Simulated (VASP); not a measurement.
# Al2Cu (I4/mcm) in VASP: notebook

Al2Cu is run at these levels: PBEsol, PBEsol+D3(BJ); tasks: relaxation of cell and atoms.

Everything below comes from runs of VASP 6.6.1. Logs are shortened: lines on timing, memory, paths and dates and some standing lists are left out, and cuts for length are marked.

## Step 1: The cell of the first run

It takes space group I4/mcm (No. 140, tetragonal). The conventional cell has a = 6.067 Å, b = 6.067 Å, c = 4.877 Å, α = 90.00°, β = 90.00°, γ = 90.00°. Within 3.2 Å of Cu (site symmetry 422) lie 2 Cu at 2.44 Å and 8 Al at 2.59 Å. Within 3.4 Å of Al (site symmetry m2m) lie 4 Cu at 2.59 Å and 11 Al at 2.71 to 3.23 Å.

## Step 2: Relaxation of cell and atoms, PBEsol

INCAR reads:

```
  PREC = Accurate
  ENCUT = 600
  EDIFF = 1E-7
  ISMEAR = -1
  SIGMA = 0.05
  LREAL = F
  LASPH = T
  NELM = 80
  ALGO = Normal
  ISIF = 3
  LWAVE = F
  LCHARG = F
  GGA = PS
  IBRION = 2
  NSW = 60
  EDIFFG = -0.01
```

KPOINTS reads:

```
Automatic mesh
0
Gamma
  7 7 7
```

POSCAR reads:

```
Al2Cu
1.0
   -3.0335000000      3.0335000000      2.4385000000
    3.0335000000     -3.0335000000      2.4385000000
    3.0335000000      3.0335000000     -2.4385000000
Cu Al
2 4
Direct
    0.2500000000      0.2500000000      0.0000000000
    0.7500000000      0.7500000000      0.0000000000
    0.3419000000      0.1581000000      0.5000000000
    0.8419000000      0.3419000000      0.1838000000
    0.6581000000      0.8419000000      0.5000000000
    0.1581000000      0.6581000000      0.8162000000
```

Potentials or basis: VASP PAW PBE potentials, release 64 (Cu, Al).

On the command line:

```sh
$ cat potpaw_PBE.64/Cu/POTCAR potpaw_PBE.64/Al/POTCAR > POTCAR
$ mpirun -np 1 vasp_std > vasp.out
```

OUTCAR:

```text
PREC = Accurate
   ENCUT = 600
   EDIFF = 1E-7
   ISMEAR = -1
   LREAL = F
   LASPH = T
   NELM = 80
   ISIF = 3
   GGA = PS
   IBRION = 2
   NSW = 60
   EDIFFG = -0.01

 ion  position               nearest neighbor table
   1  0.250  0.250  0.000-   2 2.44   2 2.44   6 2.59   4 2.59   6 2.59   4 2.59   3 2.59   3 2.59
                             5 2.59   5 2.59
   2  0.750  0.750  0.000-   1 2.44   1 2.44   6 2.59   4 2.59   6 2.59   4 2.59   5 2.59   5 2.59
                             3 2.59   3 2.59
   3  0.342  0.158  0.500-   1 2.59   1 2.59   2 2.59   2 2.59   5 2.71   5 2.90   5 2.90   6 3.10
                             4 3.10   6 3.10   4 3.10   6 3.23   4 3.23   4 3.23   6 3.23
   4  0.842  0.342  0.184-   1 2.59   2 2.59   2 2.59   1 2.59   6 2.71   6 2.90   6 2.90   3 3.10
                             5 3.10   3 3.10   5 3.10   3 3.23   5 3.23   3 3.23   5 3.23
   5  0.658  0.842  0.500-   2 2.59   2 2.59   1 2.59   1 2.59   3 2.71   3 2.90   3 2.90   6 3.10
                             4 3.10   6 3.10   4 3.10   6 3.23   4 3.23   6 3.23   4 3.23
   6  0.158  0.658  0.816-   1 2.59   2 2.59   2 2.59   1 2.59   4 2.71   4 2.90   4 2.90   3 3.10
                             5 3.10   5 3.10   3 3.10   3 3.23   5 3.23   3 3.23   5 3.23

  LATTYP: Found a body centered tetragonal cell.
 ALAT       =     6.0670000000
 C/A-ratio  =     0.8038569309

  Lattice vectors:

 A1 = (  -3.0335000000,   3.0335000000,   2.4385000000)
 A2 = (   3.0335000000,  -3.0335000000,   2.4385000000)
 A3 = (   3.0335000000,   3.0335000000,  -2.4385000000)

Analysis of symmetry for initial positions (statically):
=====================================================================
 Subroutine PRICEL returns:
 Original cell was already a primitive cell.

 Routine SETGRP: Setting up the symmetry group for a
 body centered tetragonal supercell.

 Subroutine GETGRP returns: Found 16 space group operations
 (whereof  8 operations were pure point group operations)
 out of a pool of 16 trial point group operations.

The static configuration has the point symmetry C_4h.
 The point group associated with its full space group is D_4h.

Analysis of symmetry for dynamics (positions and initial velocities):
=====================================================================
 Subroutine PRICEL returns:
 Original cell was already a primitive cell.

 Routine SETGRP: Setting up the symmetry group for a
 body centered tetragonal supercell.

 Subroutine GETGRP returns: Found 16 space group operations
 (whereof  8 operations were pure point group operations)
 out of a pool of 16 trial point group operations.

The dynamic configuration has the point symmetry C_4h.
 The point group associated with its full space group is D_4h.

 Subroutine INISYM returns: Found 16 space group operations
 (whereof  8 operations are pure point group operations),
 and found     1 'primitive' translations

----------------------------------------------------------------------------------------

                                     Primitive cell

  volume of cell :      89.7575

  direct lattice vectors                    reciprocal lattice vectors
    -3.033500000  3.033500000  2.438500000     0.000000000  0.164826108  0.205044084
     3.033500000 -3.033500000  2.438500000     0.164826108  0.000000000  0.205044084
     3.033500000  3.033500000 -2.438500000     0.164826108  0.164826108  0.000000000

  length of vectors
     4.934625290  4.934625290  4.934625290     0.263079309  0.263079309  0.233099318

  position of ions in fractional coordinates (direct lattice)
     0.250000000  0.250000000  0.000000000
     0.750000000  0.750000000  0.000000000
     0.341900000  0.158100000  0.500000000
     0.841900000  0.341900000  0.183800000
     0.658100000  0.841900000  0.500000000
     0.158100000  0.658100000  0.816200000

  ion indices of the primitive-cell ions
   primitive index   ion index
                 1           1
                 2           2
                 3           3
                 4           4
                 5           5
                 6           6

----------------------------------------------------------------------------------------

 KPOINTS: Automatic mesh

Automatic generation of k-mesh.
 Grid dimensions read from file:
 generate k-points for:    7    7    7

 Generating k-lattice:

  Cartesian coordinates                     Fractional coordinates (reciprocal lattice)
     0.000000000  0.023546587  0.029292012     0.142857143 -0.000000000  0.000000000
     0.023546587  0.000000000  0.029292012    -0.000000000  0.142857143  0.000000000
     0.023546587  0.023546587  0.000000000     0.000000000  0.000000000  0.142857143

  Length of vectors
     0.037582758  0.037582758  0.033299903

  Shift w.r.t. Gamma in fractional coordinates (k-lattice)
     0.000000000  0.000000000  0.000000000

 Subroutine IBZKPT returns following result:
 ===========================================

 Found     40 irreducible k-points:

 Following reciprocal coordinates:
            Coordinates               Weight
  0.000000  0.000000  0.000000      1.000000
  0.142857  0.000000  0.000000      8.000000
  0.285714  0.000000  0.000000      8.000000
  0.428571 -0.000000  0.000000      8.000000
  0.142857  0.142857  0.000000      8.000000
  0.285714  0.142857  0.000000     16.000000
[... 16 lines left out ...]
 -0.142857  0.285714  0.142857      8.000000
 -0.428571  0.428571  0.142857      8.000000
 [... further k-points ...]
   k-points           NKPTS =     40   k-points in BZ     NKDIM =     40   number of bands    NBANDS=     21
   number of dos      NEDOS =    301   number of ions     NIONS =      6
   total plane-waves  NPLWV =  64000
   dimension x,y,z NGX =    40 NGY =   40 NGZ =   40
   dimension x,y,z NGXF=    80 NGYF=   80 NGZF=   80
   ions per type =               2   4
   NGX,Y,Z   is equivalent  to a cutoff of  13.48, 13.48, 13.48 a.u.
   NGXF,Y,Z  is equivalent  to a cutoff of  26.95, 26.95, 26.95 a.u.
 SYSTEM =  unknown system
   PREC   = accura    normal or accurate (medium, high low for compatibility)
   ISTART =      0    job   : 0-new  1-cont  2-samecut
   ICHARG =      2    charge: 1-file 2-atom 10-const
   ISPIN  =      1    spin polarized calculation?
   LNONCOLLINEAR =      F non collinear calculations
   LSORBIT =      F    spin-orbit coupling
   LASPH  =      T    aspherical Exc in radial PAW
   ENCUT  =  600.0 eV  44.10 Ry    6.64 a.u.   9.86  9.86  9.86*2*pi/ulx,y,z
   NELM   =     80;   NELMIN=  2; NELMDL= -5     # of ELM steps
   EDIFF  = 0.1E-06   stopping-criterion for ELM
   LREAL  =      F    real-space projection
   EDIFFG = -.1E-01   stopping-criterion for IOM
   NSW    =     60    number of steps for IOM
   IBRION =      2    ionic relax: 0-MD 1-quasi-New 2-CG
   NFREE  =      1    steps in history (QN), initial steepest desc. (CG)
   ISIF   =      3    stress and relaxation
   ISYM   =      2    0-nonsym 1-usesym 2-fastsym
   POTIM  = 0.5000    time-step for ionic-motion
   TEBEG  =    0.0;   TEEND  =   0.0 temperature during run
   PSTRESS=    0.0 pullay stress
   NELECT =      34.0000    total number of electrons
   NUPDOWN=      -1.0000    fix difference up-down
   EMIN   =  10.00;   EMAX   =-10.00  energy-range for DOS
   EFERMI =   0.00;   METHOD = LEGACY
   ISMEAR =    -1;   SIGMA  =   0.05  broadening in eV -4-tet -1-fermi 0-gaus
   EFERMI_NEDOS =   21; number of points for ismear=-14 and -15
   IALGO  =     38    algorithm
   IMIX   =      4    mixing-type and parameters
     AMIX     =   0.40;   BMIX     =  1.00
     AMIX_MAG =   1.60;   BMIX_MAG =  1.00
  volume/ion in A,a.u.               =      14.96       100.95
  Fermi-wavevector in a.u.,A,eV,Ry     =   1.184525  2.238428 19.090326  1.403099
  Thomas-Fermi vector in A             =   2.320737
   LORBIT       =      0    0 simple, 1 ext, 2 COOP (PROOUT), +10 PAW based schemes
   GGA     = PS    functional components
   LHFCALC =     F    Hartree Fock is set to
   AEXX    =    0.0000 exact exchange contribution
   IVDW    =     0    specifies the selected vdW correction
   LEPSILON=     F    determine dielectric tensor
   LRPA    =     F    only Hartree local field effects (RPA)
 conjugate gradient relaxation of ions
 non-spin polarized calculation
  energy-cutoff  :      600.00
  volume of cell :       89.76
 maximum number of plane-waves:      3020
   NGX = 19   NGY = 19   NGZ = 19

--------------------------------------- Ionic step        1  -------------------------------------------

 number of electron      33.9999978 magnetization

 Free energy of the ion-electron system (eV)
  ---------------------------------------------------
  ext. energy  EPLUGINS =         0.00000000
  ---------------------------------------------------
  free energy    TOTEN  =       -25.99083164 eV

  energy without entropy =      -25.98132836  energy(sigma->0) =      -25.98608000

------------------------ aborting loop because EDIFF is reached ----------------------------------------

  FORCE on cell =-STRESS in cart. coord.  units (eV):
  Direction    XX          YY          ZZ          XY          YZ          ZX
  --------------------------------------------------------------------------------------
  -------------------------------------------------------------------------------------
  Total       -1.8852486     -1.8852486     -1.7561769      0.0000000      0.0000000      0.0000000
  in kB      -33.6518125    -33.6518125    -31.3478749      0.0000000      0.0000000      0.0000000
  external PRESSURE =     -32.8838333 kB  Pullay stress =       0.0000000 kB
[... 265 lines left out ...]
  energy  without entropy=      -26.0109813974  energy(sigma->0) =      -26.01568251

--------------------------------------- Ionic step        8  -------------------------------------------

 number of electron      33.9999996 magnetization

 Free energy of the ion-electron system (eV)
  ---------------------------------------------------
  ext. energy  EPLUGINS =         0.00000000
  ---------------------------------------------------
  free energy    TOTEN  =       -26.02043465 eV

  energy without entropy =      -26.01105918  energy(sigma->0) =      -26.01574691

 E-fermi :   8.2813     XC(G=0): -11.0643

 val. band max:        8.2810777240   @ k =  -0.2857  -0.4286   0.2857
 cond. band min:       8.3660446033   @ k =  -0.2857  -0.4286   0.1429
 fundamental gap:      0.0849668793
 Fermi energy:         8.2812792512

 k-point     1 :       0.0000    0.0000    0.0000
  band No.  band energies     occupation
      1      -2.7541      2.00000
      2       2.7430      2.00000
      3       2.9406      2.00000
      4       2.9406      2.00000
      5       2.9591      2.00000
      6       3.8788      2.00000
[... 550 lines left out ...]
      5       3.2615      2.00000
      6       3.3731      2.00000
[... 13 lines left out ...]
     20      11.1914      0.00000
     21      11.6051      0.00000

 [... further k-points ...]

------------------------ aborting loop because EDIFF is reached ----------------------------------------

  FORCE on cell =-STRESS in cart. coord.  units (eV):
  Direction    XX          YY          ZZ          XY          YZ          ZX
  --------------------------------------------------------------------------------------
  -------------------------------------------------------------------------------------
  Total       -0.0037364     -0.0037364      0.0094345      0.0000000      0.0000000      0.0000000
  in kB       -0.0688152     -0.0688152      0.1737588      0.0000000      0.0000000      0.0000000
  external PRESSURE =       0.0120428 kB  Pullay stress =       0.0000000 kB
[... 21 lines left out ...]
  FREE ENERGIE OF THE ION-ELECTRON SYSTEM (eV)
  ---------------------------------------------------
  free  energy   TOTEN  =       -26.0204346459 eV

  energy  without entropy=      -26.0110591753  energy(sigma->0) =      -26.01574691

 reached required accuracy - stopping structural energy minimisation
```

Run time: 6.3 min. Hardware: 1 thread of Intel Xeon Platinum 8488C (Sapphire Rapids), shared host; peak memory 0.3 GiB.

What came out:

* Free energy: -26.0204 eV
* Relaxed volume: 14.50 Å³/atom
* Relaxed cell: a = 4.882 Å, b = 4.882 Å, c = 4.882 Å, α = 104.18°, β = 104.18°, γ = 120.66°
* Space group after relaxing (to 0.1 Å): I4/mcm (No. 140)
* Energy gained by relaxing: 4.9 meV/atom
* Ionic steps: 8
* Pressure after relaxing: 0.0 GPa
* Band gap on the k mesh: zero (bands 17 and 18 overlap by 3.68 eV)

Step by step:
| step | energy change (eV) | largest force (eV/Å) | pressure (GPa) | volume (Å³) |
| --- | --- | --- | --- | --- |
| 1 | 0.0000 | 0.0660 | -3.29 | 89.76 |
| 2 | -0.0241 | 0.0190 | 1.50 | 85.83 |
| 3 | -0.0292 | 0.0346 | -0.02 | 86.98 |
| 4 | -0.0292 | 0.0339 | 0.07 | 86.92 |
| 5 | -0.0295 | 0.0234 | 0.07 | 86.93 |
| 6 | -0.0294 | 0.0026 | 0.08 | 86.95 |
| 7 | -0.0296 | 0.0105 | 0.04 | 86.94 |
| 8 | -0.0296 | 0.0006 | 0.00 | 86.99 |

Final structure:
```yaml
crystal:
  lattice:
    - [-2.99986, 2.99986, 2.41668]
    - [2.99986, -2.99986, 2.41668]
    - [2.99986, 2.99986, -2.41668]
  atoms:
    - { symbol: Cu, position: [0.25000, 0.25000, 0.00000] }
    - { symbol: Cu, position: [0.75000, 0.75000, 0.00000] }
    - { symbol: Al, position: [0.34108, 0.15892, 0.50000] }
    - { symbol: Al, position: [0.84108, 0.34108, 0.18215] }
    - { symbol: Al, position: [0.65892, 0.84108, 0.50000] }
    - { symbol: Al, position: [0.15892, 0.65892, 0.81785] }
```

Caveat: the PAW data sets were made with another functional, which shifts forces and pressure a little.

## Step 3: Relaxation of cell and atoms, PBEsol+D3(BJ)

INCAR reads:

```
PREC     = Accurate       # precision mode
ENCUT    = 600            # plane-wave cutoff, eV
EDIFF    = 1E-6           # SCF threshold, eV
ISMEAR   = -1             # smearing method
SIGMA    = 0.05           # smearing width, eV
LREAL    = F              # projectors in reciprocal space
LASPH    = T              # aspherical terms in the spheres
NELM     = 100            # most SCF steps
ALGO     = Normal         # electronic algorithm
ISIF     = 3              # what is computed and relaxed
LWAVE    = F              # write WAVECAR
LCHARG   = F              # write CHGCAR
GGA      = PS             # functional
IVDW     = 12             # dispersion correction
IBRION   = 2              # ionic algorithm
NSW      = 60             # ionic steps
EDIFFG   = -0.01          # ionic threshold
```

KPOINTS reads:

```
regular mesh
0
Gamma
  7 7 7
```

POSCAR is that of step 2.

Potentials or basis: VASP PAW PBE potentials, release 64 (Cu, Al).

On the command line:

```sh
$ cat potpaw_PBE.64/Cu/POTCAR potpaw_PBE.64/Al/POTCAR > POTCAR
$ mpirun -np 1 vasp_std > vasp.out
```

Wall time 8.3 min (1 thread of Intel Xeon Platinum 8488C (Sapphire Rapids), shared host); peak memory 0.3 GiB.

The run converged. Its results:

```yaml
Free_energy: -28.3551 eV
Relaxed_volume: 13.94 Å³/atom
Relaxed_cell: a = 4.819 Å, b = 4.819 Å, c = 4.819 Å, α = 104.19°, β = 104.19°, γ = 120.64°
Space_group_after_relaxing_to_0.1_Å: I4/mcm (No. 140)
Energy_gained_by_relaxing: 24.7 meV/atom
Ionic_steps: 13
Pressure_after_relaxing: 0.0 GPa
Largest_force_after_relaxing: 0.010 eV/Å
Band_gap_on_the_k_mesh: zero (bands 17 and 18 overlap by 3.76 eV)
Dispersion_energy_per_atom: -0.397 eV
```

Forces on the atoms (eV/Å):
```
Cu   0.000  0.000  0.000
Cu   0.000  0.000  0.000
Al   0.007 -0.007  0.000
Al  -0.007 -0.007  0.000
Al  -0.007  0.007  0.000
Al   0.007  0.007  0.000
```

Stress tensor (GPa, compression positive):
```
 0.08  0.00  0.00
 0.00  0.08  0.00
 0.00  0.00 -0.01
```

Step by step:
| step | energy change (eV) | largest force (eV/Å) | pressure (GPa) | volume (Å³) |
| --- | --- | --- | --- | --- |
| 1 | 0.0000 | 0.0662 | -7.34 | 89.76 |
| 2 | -0.1184 | 0.0182 | 3.96 | 81.14 |
| 3 | -0.1479 | 0.0118 | 0.15 | 83.66 |
| 4 | -0.1478 | 0.0128 | -0.23 | 83.78 |
| 5 | -0.1479 | 0.0132 | -0.08 | 83.78 |
| 6 | -0.1479 | 0.0132 | -0.31 | 83.78 |
| 7 | -0.1480 | 0.0103 | -0.02 | 83.67 |
| 8 | -0.1480 | 0.0101 | -0.07 | 83.66 |
| 9 | -0.1480 | 0.0095 | -0.12 | 83.64 |
| 10 | -0.1480 | 0.0085 | 0.11 | 83.60 |
| 11 | -0.1480 | 0.0092 | 0.15 | 83.61 |
| 12 | -0.1480 | 0.0095 | 0.09 | 83.63 |
| 13 | -0.1480 | 0.0096 | 0.05 | 83.63 |

Final structure:
```
Cu Al
1.0
    -2.96021    2.96021    2.38598
     2.96021   -2.96021    2.38598
     2.96021    2.96021   -2.38598
Cu Al
2 4
Direct
  0.25000 0.25000 0.00000
  0.75000 0.75000 0.00000
  0.34154 0.15846 0.50000
  0.84154 0.34154 0.18308
  0.65846 0.84154 0.50000
  0.15846 0.65846 0.81692
```

Levels at points of the mesh, in eV from the Fermi level:
```tsv
k point	band 14	band 15	band 16	band 17	band 18	band 19	band 20	band 21
(0.00, 0.00, 0.00)	-2.16	-1.60	-1.42	-1.42	-1.00	-0.21	-0.12	1.63
```

Caveat: the PAW data sets were made with another functional, which shifts forces and pressure a little.

The gap in the log of VASP goes by the Fermi energy; the results here count the filled bands.